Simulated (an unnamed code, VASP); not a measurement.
One calculation of AlP, two programs

```
Al P
1.0
     0.00000    2.71683    2.71683
     2.71683    0.00000    2.71683
     2.71683    2.71683    0.00000
Al P
1 1
Direct
  0.00000 0.00000 0.00000
  0.25000 0.25000 0.25000
```

Alike in both runs: task single point; functional LDA; k mesh 10 × 10 × 10; occupations gaussian, width 0.02 eV; no spin polarisation.

|  | VASP | unnamed code |
| --- | --- | --- |
| version | VASP 6.6.1 | unnamed code |
| potentials or method | VASP PAW LDA potentials, release 64 (Al, P), cutoff 500 eV | scalar-relativistic, plane waves, PAW |
| valence electrons in the cell | 8 | 8 |

```tsv
	VASP	unnamed code	unnamed code less VASP
gap on the k mesh at the Fermi level (eV)	1.41	1.42	+0.005
least direct gap on the mesh (eV)	3.24	3.23	-0.016
pressure (GPa)	0.1	0.0	-0.05
```

LDA's correlation is that of Perdew and Zunger in VASP and of Perdew and Wang (1992) in the unnamed code.

How long it took:

- unnamed code: 2.5 s of wall time on 2 threads of an AMD EPYC 7R43 (Zen 3), started by `dft run input.yaml --threads 2 --pin off --max-ram 5120MiB --backend cpu --events-out ev --progress --plain --runs-dir out`.

Each time is that of a single run on a host shared with other jobs, which can slow it. A time includes anything else that the run computed. The unnamed code was a development build.
